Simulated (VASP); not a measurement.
A run of VASP 6.6.1 is set up as follows.

File INCAR:

```
SYSTEM = SiNi
  PREC = Accurate
  ENCUT = 600
  EDIFF = 1E-6
  ISMEAR = 0
  SIGMA = 0.15
  LREAL = .FALSE.
  LASPH = .TRUE.
  NELM = 120
  ALGO = Normal
  ISIF = 2
  LWAVE = .FALSE.
  LCHARG = .TRUE.
  GGA = PE
  LELF = .TRUE.
  LVHAR = .TRUE.
  NBANDS = 22
  GGA_COMPAT = .FALSE.
```

Contents of KPOINTS:

```
regular mesh
0
G
  16 14 10
  0 0 0
```

File POSCAR:

```
SiNi
1.0
    3.0266200000      0.0000000000      0.0000000000
    0.0000000000      3.2735000000      0.0000000000
    0.0000000000      0.0000000000      4.5803160000
Si Ni
2 2
Direct
    0.5000000000      0.5000000000      0.8423000000
    0.0000000000      0.0000000000      0.1577000000
    0.5000000000      0.5000000000      0.3442200000
    0.0000000000      0.0000000000      0.6557800000
```

Potentials or basis: VASP PAW PBE potentials, release 64 (Si, Ni).

The run is started by

```console
$ cat potpaw_PBE.64/Si/POTCAR potpaw_PBE.64/Ni/POTCAR > POTCAR
$ mpirun -np 1 vasp_std > vasp.out
```

Q: Predict the largest force.

A: 0.185 eV/Å.

Q: Estimate the pressure.

A: 7.4 GPa.

Q: Predict the band gap on the k mesh.

A: Zero (bands 14 and 15 overlap by 2.37 eV).

Stress tensor (GPa, compression positive):
```
 3.87  0.00  0.00
 0.00  4.45  0.00
 0.00  0.00 13.82
```

Caveat: the cell differs from its parent crystal (strain -0.0250 x Voigt [0, 0, 1, 0, 0, 0]); the stress differs along the axes, from 4 to 14 GPa. Spin polarisation is off, so any magnetic state and its effect on volume and gap are missing.

Timing: the PBE single point behind this (4 atoms in its input) took 11 min of wall time on one MPI rank of virtual AMD Turin. The host was shared with other jobs.
